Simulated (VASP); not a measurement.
# Al (P6_3/mmc) in VASP: a series of runs, part 2 of 2

VASP 6.6.1. Earlier steps stand in the parts before.

## (3) Single point, PBE+D3(BJ)

This run uses another cell than the first one, of 19.20 Å³/atom.

INCAR reads:

```
SYSTEM = Al
PREC     = Accurate       ! precision mode
ENCUT    = 520            ! plane-wave cutoff, eV
EDIFF    = 1E-6           ! SCF threshold, eV
ISMEAR   = 0              ! smearing method
SIGMA    = 0.15           ! smearing width, eV
LREAL    = .False.        ! projectors in reciprocal space
LASPH    = .True.         ! aspherical terms in the spheres
NELM     = 60             ! most SCF steps
ALGO     = Normal         ! electronic algorithm
ISIF     = 2              ! what is computed and relaxed
LWAVE    = .False.        ! write WAVECAR
LCHARG   = .True.         ! write CHGCAR
GGA      = PE             ! functional
IVDW     = 12             ! dispersion correction
LELF     = .True.         ! ELF
LVHAR    = .True.       
NBANDS   = 14             ! bands
```

KPOINTS reads:

```
Automatic mesh
0
Gamma
  18 18 4
  0 0 0
```

POSCAR reads:

```
Al
1.0
    2.9720000000      0.0000000000      0.0000000000
   -1.4860000000      2.5738275000      0.0000000000
    0.0000000000      0.0000000000     10.0395000000
Al
4
Direct
    0.0000000000      0.0000000000      0.0000000000
    0.3333333333      0.6666666667      0.2500000000
    0.0000000000      0.0000000000      0.5000000000
    0.6666666667      0.3333333333      0.7500000000
```

Potentials or basis: VASP PAW PBE potentials, release 64 (Al).

On the command line:

```sh
$ cat potpaw_PBE.64/Al/POTCAR > POTCAR
$ mpirun -np 1 vasp_std > vasp.out
```

OUTCAR:

```text
SYSTEM = Al
   PREC = Accurate
   ENCUT = 520
   EDIFF = 1E-6
   ISMEAR = 0
   LREAL = .False.
   LASPH = .True.
   NELM = 60
   ISIF = 2
   GGA = PE
   IVDW = 12
 IVDW          = 12

 ion  position               nearest neighbor table
   1  0.000  0.000  0.000-   2 3.04   4 3.04   2 3.04   4 3.04   4 3.04   2 3.04
   2  0.333  0.667  0.250-   1 3.04   3 3.04   1 3.04   3 3.04   1 3.04   3 3.04
   3  0.000  0.000  0.500-   2 3.04   4 3.04   2 3.04   4 3.04   4 3.04   2 3.04
   4  0.667  0.333  0.750-   1 3.04   3 3.04   1 3.04   3 3.04   1 3.04   3 3.04

  LATTYP: Found a hexagonal cell.
 ALAT       =     2.9720000000
[... 614 lines left out ...]
  --------------------------------------------------------------------------------------
  -------------------------------------------------------------------------------------
  Total      -4.93159    -4.93159    -5.09136     0.00000     0.00000     0.00000
  in kB    -102.88626  -102.88626  -106.21938     0.00000     0.00000     0.00000
  external pressure =     -104.00 kB  Pullay stress =        0.00 kB

 VOLUME and BASIS-vectors are now :
 -----------------------------------------------------------------------------
  energy-cutoff  :      520.00
  volume of cell :       76.80
      direct lattice vectors                 reciprocal lattice vectors
     2.972000000  0.000000000  0.000000000     0.336473755  0.194263213  0.000000000
    -1.486000000  2.573827500  0.000000000     0.000000000  0.388526426  0.000000000
     0.000000000  0.000000000 10.039500000     0.000000000  0.000000000  0.099606554

 POSITION                                       TOTAL-FORCE (eV/Angst)
 -----------------------------------------------------------------------------------
      0.00000      0.00000      0.00000        -0.000000      0.000000      0.000000
     -0.00000      1.71589      2.50988        -0.000000      0.000000     -0.000000
      0.00000      0.00000      5.01975        -0.000000      0.000000      0.000000
      1.48600      0.85794      7.52963         0.000000     -0.000000      0.000000
 -----------------------------------------------------------------------------------
    total drift:                               -0.000000      0.000000      0.000000

  FREE ENERGIE OF THE ION-ELECTRON SYSTEM (eV)
  ---------------------------------------------------
  free  energy   TOTEN  =       -15.7892815187 eV

  energy  without entropy=      -15.7690661259  energy(sigma->0) =      -15.77917382
```

OSZICAR:

```text
N       E                     dE             d eps       ncg     rms          rms(c)
DAV:   1     0.478327837455E+01    0.47833E+01   -0.39275E+03  3108   0.641E+02
DAV:   2    -0.140505548945E+02   -0.18834E+02   -0.17343E+02  3982   0.826E+01
DAV:   3    -0.147181182069E+02   -0.66756E+00   -0.65659E+00  4170   0.126E+01
DAV:   4    -0.147232610990E+02   -0.51429E-02   -0.51421E-02  3740   0.139E+00
DAV:   5    -0.147233245061E+02   -0.63407E-04   -0.63406E-04  4130   0.160E-01    0.215E+00
DAV:   6    -0.146740980523E+02    0.49226E-01   -0.84910E-03  3726   0.522E-01    0.126E+00
DAV:   7    -0.146393221591E+02    0.34776E-01   -0.21259E-02  3600   0.781E-01    0.205E-01
DAV:   8    -0.146389677303E+02    0.35443E-03   -0.25358E-04  4404   0.863E-02    0.214E-02
DAV:   9    -0.146389615625E+02    0.61678E-05   -0.94483E-06  3814   0.156E-02    0.287E-03
DAV:  10    -0.146389600349E+02    0.15277E-05   -0.28249E-07  2662   0.350E-03    0.191E-03
DAV:  11    -0.146389589960E+02    0.10389E-05   -0.29991E-08  2172   0.109E-03    0.671E-04
DAV:  12    -0.146389586538E+02    0.34220E-06   -0.56304E-09  2106   0.444E-04
   1 F= -.15789282E+02 E0= -.15779174E+02  d E =-.202154E-01
```

Run time: 1.8 min. Hardware: 1 thread of Intel Xeon Platinum 8259CL at 2.50GHz (Skylake/Cascade Lake), shared host; peak memory 0.25 GiB.

What came out:

| Property | Result |
| --- | --- |
| Free energy | -15.7893 eV |
| Pressure | -10.4 GPa |
| Band gap on the k mesh | zero (bands 6 and 7 overlap by 4.55 eV) |
| Dispersion energy per atom | -0.288 eV |

Levels at points of the mesh, in eV from the Fermi level:
```csv
k point,band 4,band 5,band 6,band 7,band 8,band 9
"(0.00, 0.00, 0.00)",-4.55,-4.12,2.60,2.60,9.98,9.98
"(0.50, 0.00, 0.00)",-3.30,-3.12,-2.96,0.75,0.91,0.99
"(0.00, 0.00, 0.50)",-6.84,-1.17,-1.17,6.89,6.89,10.23
"(0.50, 0.00, 0.50)",-4.16,-1.68,-1.68,-1.17,-1.17,3.80
```

Caveat: the cell stands under tension.

## (4) Single point, PBE+D3(BJ)

This run uses another cell than the first one, of 19.44 Å³/atom.

INCAR reads:

```
PREC = Accurate
ENCUT = 520
EDIFF = 1E-6
ISMEAR = 0
SIGMA = 0.15
LREAL = F
LASPH = T
NELM = 100
ALGO = Normal
ISIF = 2
LWAVE = F
LCHARG = F
GGA = PE
IVDW = 12
NBANDS = 14
```

KPOINTS reads:

```
Automatic mesh
0
Gamma
  18 18 4
```

POSCAR reads:

```
Al
1.0
    2.9326000000      0.0000000000      0.0000000000
   -1.4663000000      2.5397060991      0.0000000000
    0.0000000000      0.0000000000     10.4387000000
Al
4
Direct
    0.0000000000      0.0000000000      0.0000000000
    0.3333333333      0.6666666667      0.2500000000
    0.0000000000      0.0000000000      0.5000000000
    0.6666666667      0.3333333333      0.7500000000
```

On the command line:

```sh
$ cat potpaw_PBE.64/Al/POTCAR > POTCAR
$ mpirun -np 1 vasp_std > vasp.out
```

Run time: 79 s. Hardware: 1 thread of Intel Xeon Platinum 8259CL at 2.50GHz (Skylake/Cascade Lake), shared host; peak memory 0.25 GiB.

The run converged. Its results:

| Quantity | Value |
| --- | --- |
| Free energy | -15.7033 eV |
| Pressure | -10.4 GPa |
| Band gap on the k mesh | zero (bands 6 and 7 overlap by 4.02 eV) |
| Dispersion energy per atom | -0.284 eV |

Stress tensor (GPa, compression positive):
```
 -9.57   0.00   0.00
  0.00  -9.57   0.00
  0.00   0.00 -12.08
```

Levels at points of the mesh, in eV from the Fermi level:
```tsv
k point	band 2	band 3	band 4	band 5	band 6	band 7	band 8	band 9	band 10	band 11
(0.00, 0.00, 0.00)	-8.71	-8.70	-5.12	-4.28	1.76	1.76	10.05	10.06	10.64	10.64
(0.50, 0.00, 0.00)	-4.36	-3.32	-3.24	-2.99	-2.87	0.32	0.59	0.93	1.41	5.82
(0.00, 0.00, 0.50)	-9.71	-7.05	-7.05	-1.73	-1.73	5.77	5.77	10.87	10.87	10.87
(0.50, 0.00, 0.50)	-4.16	-4.02	-4.02	-1.71	-1.71	-1.23	-1.23	3.37	3.37	3.94
```

Caveat: the cell stands under tension.

## (5) The runs side by side

| cell | gap on the mesh (eV) | pressure (GPa) |
| --- | --- | --- |
| a = 2.814, b = 2.814, c = 11.237 Å, angles 90.0, 90.0, 120.0°, 4 atoms | none | -8.1 |
| a = 2.972, b = 2.972, c = 10.040 Å, angles 90.0, 90.0, 120.0°, 4 atoms | none | -10.4 |
| a = 2.933, b = 2.933, c = 10.439 Å, angles 90.0, 90.0, 120.0°, 4 atoms | none | -10.4 |

Alike in all rows: task single point; level PBE+D3(BJ); potentials or basis VASP PAW PBE potentials, release 64 (Al); no spin polarisation; k mesh 18 × 18 × 4; cutoff (eV) 520; smearing gaussian 0.15 eV.

Caveats: the cell stands under tension (at least some runs); the stress differs along the axes, from -13 to -6 GPa (at least some runs).

Total energies depend on the potentials used, so only differences within one code and one set of settings carry meaning.
